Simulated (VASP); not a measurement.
# Sc12H (a cell with a defect) in VASP: further runs

The runs below take Sc12H (a cell with a defect) through single point, with PBE.

Everything below comes from runs of VASP 6.6.1. Logs are shortened: lines on timing, memory, paths and dates and some standing lists are left out, and cuts for length are marked.

## Step 1: The cell of the first run

The cell holds a defect, 13 atoms: a = 6.620 Å, b = 9.930 Å, c = 5.276 Å, α = 90.00°, β = 90.00°, γ = 120.00°.

## Step 2: Single point, PBE

Contents of INCAR:

```
PREC     = Accurate       # precision mode
ENCUT    = 520            # plane-wave cutoff, eV
EDIFF    = 1E-6           # SCF threshold, eV
ISMEAR   = 0              # smearing method
SIGMA    = 0.05           # smearing width, eV
LREAL    = F              # projectors in reciprocal space
LASPH    = T              # aspherical terms in the spheres
NELM     = 80             # most SCF steps
ALGO     = Normal         # electronic algorithm
ISIF     = 2              # what is computed and relaxed
LWAVE    = F              # write WAVECAR
LCHARG   = F              # write CHGCAR
GGA      = PE             # functional
NBANDS   = 78             # bands
```

Contents of KPOINTS:

```
Automatic mesh
0
Gamma
  3 2 3
```

Contents of POSCAR:

```
Sc12H
1.0
    6.6200000000      0.0000000000      0.0000000000
   -4.9650000000      8.5996320000      0.0000000000
    0.0000000000      0.0000000000      5.2761400000
Sc H
12 1
Direct
   -0.0004819841     -0.0001266333     -0.0034356556
    0.1665633946      0.2222831163      0.4983599753
    0.0003274051      0.3338774264     -0.0013911685
    0.1666412253      0.5559746045      0.5011572854
    0.0014990638      0.6670106349      0.0000917337
    0.1674911558      0.8885022057      0.4992932333
    0.4996814853     -0.0006254919     -0.0012787758
    0.6663653646      0.2218547259      0.5013801757
    0.5000377518      0.3333317054      0.0016663697
    0.6669576885      0.5558452966      0.5037571027
    0.4992703947      0.6671830841      0.0013341193
    0.6653570155      0.8887825665      0.5000460564
    0.3323123808      0.7794910294      0.7520463824
```

Potentials or basis: VASP PAW PBE potentials, release 64 (Sc_sv, H).

On the command line:

```sh
$ cat potpaw_PBE.64/Sc_sv/POTCAR potpaw_PBE.64/H/POTCAR > POTCAR
$ mpirun -np 1 vasp_std > vasp.out
```

OUTCAR:

```text
PREC = Accurate
   ENCUT = 520
   EDIFF = 1E-6
   ISMEAR = 0
   LREAL = F
   LASPH = T
   NELM = 80
   ISIF = 2
   GGA = PE

 ion  position               nearest neighbor table
   1  1.000  1.000  0.997-  12 3.25   2 3.25   6 3.25   2 3.27   6 3.27  12 3.28   7 3.31  11 3.31
                             5 3.31   9 3.31   7 3.31   3 3.31
   2  0.167  0.222  0.498-   9 3.24   1 3.25   3 3.26   3 3.26   1 3.27   9 3.27   8 3.31   8 3.31
                            10 3.31   4 3.31  12 3.31   6 3.32
   3  0.000  0.334  0.999-   4 3.25   8 3.25   2 3.26   2 3.26   4 3.27   8 3.27   5 3.30  11 3.31
                             9 3.31   9 3.31   1 3.31   7 3.32
   4  0.167  0.556  0.501-   3 3.25   5 3.25  11 3.25  11 3.26   5 3.26   3 3.27   6 3.30  12 3.30
                            10 3.31  10 3.31   2 3.31   8 3.31
   5  0.001  0.667  0.000-  10 3.25   4 3.25   6 3.25   4 3.26   6 3.26  10 3.28  11 3.29   7 3.30
                             3 3.30   1 3.31   9 3.32  11 3.33
   6  0.167  0.889  0.499-   5 3.25   7 3.25   1 3.25   7 3.26   5 3.26   1 3.27  12 3.29   4 3.30
                             8 3.31  10 3.31   2 3.32  12 3.33
   7  0.500  0.999  0.999-  12 3.25   8 3.25   6 3.25   6 3.26  12 3.26   8 3.27  11 3.30   5 3.30
                             1 3.31   1 3.31   9 3.32   3 3.32
   8  0.666  0.222  0.501-   7 3.25   3 3.25   9 3.26   9 3.26   7 3.27   3 3.27  12 3.30   6 3.31
                             2 3.31   2 3.31  10 3.31   4 3.31
   9  0.500  0.333  0.002-   2 3.24  10 3.25   8 3.26   8 3.26  10 3.27   2 3.27   3 3.31   3 3.31
                             1 3.31   7 3.32   5 3.32  11 3.32
  10  0.667  0.556  0.504-   5 3.25   9 3.25  11 3.25   9 3.27  11 3.27   5 3.28   4 3.31   6 3.31
                            12 3.31   2 3.31   4 3.31   8 3.31
  11  0.499  0.667  0.001-  12 3.25  10 3.25   4 3.25   4 3.26  12 3.26  10 3.27   5 3.29   7 3.30
                             3 3.31   1 3.31   9 3.32   5 3.33
  12  0.665  0.889  0.500-   1 3.25   7 3.25  11 3.25   7 3.26  11 3.26   1 3.28   6 3.29   4 3.30
                             8 3.30  10 3.31   2 3.31   6 3.33
  13  0.332  0.779  0.752-

  LATTYP: Found a simple monoclinic cell.
 ALAT       =     6.6200000000
 B/A-ratio  =     0.7970000000
 C/A-ratio  =     1.3228756170
 COS(beta)  =    -0.1889822420

  Lattice vectors:

 A1 = (   6.6200000000,   0.0000000000,   0.0000000000)
 A2 = (   0.0000000000,   0.0000000000,   5.2761400000)
 A3 = (  -1.6550000000,  -8.5996320000,   0.0000000000)

Analysis of symmetry for initial positions (statically):
=====================================================================
 Subroutine PRICEL returns:
 Original cell was already a primitive cell.

 Routine SETGRP: Setting up the symmetry group for a
 simple monoclinic supercell.

 Subroutine GETGRP returns: Found  1 space group operations
 (whereof  1 operations were pure point group operations)
 out of a pool of  4 trial point group operations.

The static configuration has the point symmetry C_1 .

Analysis of symmetry for dynamics (positions and initial velocities):
=====================================================================
 Subroutine PRICEL returns:
 Original cell was already a primitive cell.

 Routine SETGRP: Setting up the symmetry group for a
 simple monoclinic supercell.

 Subroutine GETGRP returns: Found  1 space group operations
 (whereof  1 operations were pure point group operations)
 out of a pool of  4 trial point group operations.

The dynamic configuration has the point symmetry C_1 .

 Subroutine INISYM returns: Found  1 space group operations
 (whereof  1 operations are pure point group operations),
 and found     1 'primitive' translations

----------------------------------------------------------------------------------------

                                     Primitive cell

  volume of cell :     300.3683

  direct lattice vectors                    reciprocal lattice vectors
     6.620000000  0.000000000  0.000000000     0.151057402  0.087213034  0.000000000
    -4.965000000  8.599632000  0.000000000     0.000000000  0.116284046  0.000000000
     0.000000000  0.000000000  5.276140000     0.000000000  0.000000000  0.189532499

  length of vectors
     6.620000000  9.929999775  5.276140000     0.174426065  0.116284046  0.189532499
[... 68 lines left out ...]
|     Results are often still useful ...                                      |
|                                                                             |
 -----------------------------------------------------------------------------

 Subroutine IBZKPT returns following result:
 ===========================================

 Found     10 irreducible k-points:

 Following reciprocal coordinates:
            Coordinates               Weight
  0.000000  0.000000  0.000000      1.000000
  0.333333  0.000000  0.000000      2.000000
  0.000000  0.500000  0.000000      1.000000
  0.333333  0.500000  0.000000      2.000000
  0.000000  0.000000  0.333333      2.000000
  0.333333  0.000000  0.333333      2.000000
 -0.333333 -0.000000  0.333333      2.000000
  0.000000  0.500000  0.333333      2.000000
  0.333333  0.500000  0.333333      2.000000
 -0.333333  0.500000  0.333333      2.000000
   k-points           NKPTS =     10   k-points in BZ     NKDIM =     10   number of bands    NBANDS=     78
   number of dos      NEDOS =    301   number of ions     NIONS =     13
   total plane-waves  NPLWV = 160000
   dimension x,y,z NGX =    50 NGY =   80 NGZ =   40
   dimension x,y,z NGXF=   100 NGYF=  160 NGZF=   80
   ions per type =              12   1
   NGX,Y,Z   is equivalent  to a cutoff of  12.56, 13.39, 12.60 a.u.
   NGXF,Y,Z  is equivalent  to a cutoff of  25.11, 26.79, 25.21 a.u.
 SYSTEM =  unknown system
   PREC   = accura    normal or accurate (medium, high low for compatibility)
   ISTART =      0    job   : 0-new  1-cont  2-samecut
   ICHARG =      2    charge: 1-file 2-atom 10-const
   ISPIN  =      1    spin polarized calculation?
   LNONCOLLINEAR =      F non collinear calculations
   LSORBIT =      F    spin-orbit coupling
   LASPH  =      T    aspherical Exc in radial PAW
   ENCUT  =  520.0 eV  38.22 Ry    6.18 a.u.  12.31 18.46  9.81*2*pi/ulx,y,z
   NELM   =     80;   NELMIN=  2; NELMDL= -5     # of ELM steps
   EDIFF  = 0.1E-05   stopping-criterion for ELM
   LREAL  =      F    real-space projection
   EDIFFG = 0.1E-04   stopping-criterion for IOM
   NSW    =      0    number of steps for IOM
   IBRION =     -1    ionic relax: 0-MD 1-quasi-New 2-CG
   NFREE  =      0    steps in history (QN), initial steepest desc. (CG)
   ISIF   =      2    stress and relaxation
   ISYM   =      2    0-nonsym 1-usesym 2-fastsym
   POTIM  = 0.5000    time-step for ionic-motion
   TEBEG  =    0.0;   TEEND  =   0.0 temperature during run
   PSTRESS=    0.0 pullay stress
   NELECT =     133.0000    total number of electrons
   NUPDOWN=      -1.0000    fix difference up-down
   EMIN   =  10.00;   EMAX   =-10.00  energy-range for DOS
   EFERMI =   0.00;   METHOD = LEGACY
   ISMEAR =     0;   SIGMA  =   0.05  broadening in eV -4-tet -1-fermi 0-gaus
   EFERMI_NEDOS =   21; number of points for ismear=-14 and -15
   IALGO  =     38    algorithm
   IMIX   =      4    mixing-type and parameters
     AMIX     =   0.40;   BMIX     =  1.00
     AMIX_MAG =   1.60;   BMIX_MAG =  1.00
  volume/ion in A,a.u.               =      23.11       155.92
  Fermi-wavevector in a.u.,A,eV,Ry     =   1.247788  2.357977 21.183915  1.556974
  Thomas-Fermi vector in A             =   2.381904
   LORBIT       =      0    0 simple, 1 ext, 2 COOP (PROOUT), +10 PAW based schemes
   GGA     = PE    functional components
   LHFCALC =     F    Hartree Fock is set to
   AEXX    =    0.0000 exact exchange contribution
   IVDW    =     0    specifies the selected vdW correction
   LEPSILON=     F    determine dielectric tensor
   LRPA    =     F    only Hartree local field effects (RPA)
 non-spin polarized calculation
 Gauss-broadening in eV      SIGMA  =   0.05
  energy-cutoff  :      520.00
  volume of cell :      300.37
 maximum number of plane-waves:      8103
 NGX is ok and might be reduce to    50

 number of electron     133.0000006 magnetization

 Free energy of the ion-electron system (eV)
  ---------------------------------------------------
  ext. energy  EPLUGINS =         0.00000000
  ---------------------------------------------------
  free energy    TOTEN  =       -79.04121364 eV

  energy without entropy =      -79.00149791  energy(sigma->0) =      -79.02135578

 E-fermi :   3.6504     XC(G=0):  -9.8610

 val. band max:        3.6361113274   @ k =   0.3333   0.0000   0.3333
 cond. band min:       3.6556636359   @ k =  -0.3333  -0.0000   0.3333
 fundamental gap:      0.0195523084
 Fermi energy:         3.6504449948

 k-point     1 :       0.0000    0.0000    0.0000
  band No.  band energies     occupation
      1     -45.8021      2.00000
      2     -45.7675      2.00000
      3     -45.7607      2.00000
      4     -45.7584      2.00000
      5     -45.7493      2.00000
      6     -45.7417      2.00000
[... 799 lines left out ...]
     77       4.6138      0.00000
     78       4.6682      0.00000

------------------------ aborting loop because EDIFF is reached ----------------------------------------

  FORCE on cell =-STRESS in cart. coord.  units (eV):
  Direction    XX          YY          ZZ          XY          YZ          ZX
  --------------------------------------------------------------------------------------
  -------------------------------------------------------------------------------------
  Total       -1.3105702     -1.4124375     -2.6305407      0.0488724      0.0458288      0.0764370
  in kB       -6.9906361     -7.5340006    -14.0314140      0.2606873      0.2444530      0.4077179
  external PRESSURE =      -9.5186835 kB  Pullay stress =       0.0000000 kB

 VOLUME and BASIS-vectors are now :
 -----------------------------------------------------------------------------
  energy-cutoff  :      520.00
  volume of cell :      300.37
      direct lattice vectors                 reciprocal lattice vectors
     6.620000000  0.000000000  0.000000000     0.151057402  0.087213034  0.000000000
    -4.965000000  8.599632000  0.000000000     0.000000000  0.116284046  0.000000000
     0.000000000  0.000000000  5.276140000     0.000000000  0.000000000  0.189532499

 POSITION                                       TOTAL-FORCE (eV/Angst)
 -----------------------------------------------------------------------------------
      1.65244      8.59854      5.25801        -0.003865     -0.000221     -0.021961
     -0.00099      1.91155      2.62942        -0.000484      0.005058     -0.005381
     -1.65553      2.87122      5.26880         0.001355      0.005367     -0.012488
     -1.65725      4.78118      2.64418        -0.002665      0.013692      0.005359
     -3.30178      5.73605      0.00048        -0.003986      0.000156      0.007054
     -3.30262      7.64079      2.63434        -0.007033      0.001578     -0.008072
     -1.65400      8.59425      5.26939        -0.000200      0.006555      0.008556
      3.30983      1.90787      2.64535        -0.000814     -0.005502      0.012642
      1.65526      2.86653      0.00879        -0.000488     -0.003611      0.005647
      1.65549      4.78006      2.65789         0.003909      0.000244      0.022441
     -0.00739      5.73753      0.00704        -0.002721      0.003671      0.006119
     -0.00814      7.64320      2.63831        -0.006072     -0.004305      0.002849
     -1.67027      6.70334      3.96790         0.023064     -0.022682     -0.022766
 -----------------------------------------------------------------------------------
    total drift:                               -0.000297      0.000160     -0.000035

  FREE ENERGIE OF THE ION-ELECTRON SYSTEM (eV)
  ---------------------------------------------------
  free  energy   TOTEN  =       -79.0412136443 eV

  energy  without entropy=      -79.0014979096  energy(sigma->0) =      -79.02135578
```

Run time: 12 min. Hardware: 1 thread of AMD EPYC 7R43 (Zen 3), shared host; peak memory 0.44 GiB.

What came out:

| Quantity | Value |
| --- | --- |
| Free energy | -79.0412 eV |
| Pressure | -1.0 GPa |
| Largest force | 0.040 eV/Å |
| Band gap on the k mesh | zero (an odd number of electrons rules out a gap without spin polarisation) |

Forces in eV/Å, atoms in the order of the input:
```
Sc  -0.004  0.000 -0.022
Sc   0.000  0.005 -0.005
Sc   0.001  0.005 -0.012
Sc  -0.003  0.014  0.005
Sc  -0.004  0.000  0.007
Sc  -0.007  0.002 -0.008
Sc   0.000  0.007  0.009
Sc  -0.001 -0.006  0.013
Sc   0.000 -0.004  0.006
Sc   0.004  0.000  0.022
Sc  -0.003  0.004  0.006
Sc  -0.006 -0.004  0.003
H    0.023 -0.023 -0.023
```

Caveat: the k points lie up to 0.40 Å⁻¹ apart, too coarse for converged energies and pressures of a metal.

## Step 3: Single point, PBE

Contents of INCAR:

```
SYSTEM = Sc12H
PREC = Accurate
ENCUT = 520
EDIFF = 1E-7
ISMEAR = 0
SIGMA = 0.05
LREAL = .False.
LASPH = .True.
NELM = 80
ALGO = Normal
ISIF = 2
LWAVE = .False.
LCHARG = .False.
GGA = PE
NBANDS = 78
```

Contents of KPOINTS:

```
regular mesh
0
Gamma
  3 2 3
  0 0 0
```

Contents of POSCAR:

```
Sc12H
1.0
    6.6200000000      0.0000000000      0.0000000000
   -4.9650000000      8.5996320000      0.0000000000
    0.0000000000      0.0000000000      5.2761400000
Sc H
12 1
Direct
   -0.0004819687     -0.0001266463     -0.0034355735
    0.1665633430      0.2222831168      0.4983599343
    0.0003273337      0.3338774029     -0.0013912136
    0.1666412744      0.5559746179      0.5011573565
    0.0014990953      0.6670106857      0.0000917700
    0.1674910814      0.8885021451      0.4992932857
    0.4996814827     -0.0006254652     -0.0012788689
    0.6663653004      0.2218547207      0.5013802255
    0.5000378119      0.3333317383      0.0016664513
    0.6669576810      0.5558453171      0.5037570919
    0.4992704505      0.6671830580      0.0013340401
    0.6653570043      0.8887825208      0.5000460726
    0.3323124103      0.7794909882      0.7520464283
```

Potentials or basis: VASP PAW PBE potentials, release 64 (Sc_sv, H).

On the command line:

```sh
$ cat potpaw_PBE.64/Sc_sv/POTCAR potpaw_PBE.64/H/POTCAR > POTCAR
$ mpirun -np 1 vasp_std > vasp.out
```

Wall time 9 min (1 thread of Intel Xeon Platinum 8259CL at 2.50GHz (Skylake/Cascade Lake), shared host); peak memory 0.47 GiB.

It converged, with:

```
Free energy            : -79.0412 eV
Pressure               : -0.9 GPa
Largest force          : 0.040 eV/Å
Band gap on the k mesh : zero (an odd number of electrons rules out a gap without spin polarisation)
```

Forces in eV/Å, atoms in the order of the input:
```
Sc  -0.004  0.000 -0.022
Sc   0.000  0.005 -0.006
Sc   0.001  0.005 -0.012
Sc  -0.003  0.013  0.005
Sc  -0.004  0.000  0.007
Sc  -0.008  0.002 -0.008
Sc   0.000  0.007  0.008
Sc  -0.001 -0.006  0.013
Sc  -0.001 -0.003  0.006
Sc   0.004  0.000  0.022
Sc  -0.002  0.003  0.006
Sc  -0.005 -0.004  0.003
H    0.023 -0.023 -0.023
```

Stress tensor (GPa, compression positive):
```
-0.69  0.03  0.04
 0.03 -0.75  0.02
 0.04  0.02 -1.40
```

Levels at points of the mesh, in eV from the Fermi level:
```tsv
k point	band 64	band 65	band 66	band 67	band 68	band 69
(0.00, 0.00, 0.00)	-0.50	-0.47	-0.32	-0.31	-0.29	0.05
(0.00, 0.50, 0.00)	-0.53	-0.34	-0.31	-0.29	-0.29	-0.06
```

Caveat: the k points lie up to 0.40 Å⁻¹ apart, too coarse for converged energies and pressures of a metal.

(Part 1 of 2 ends here.)
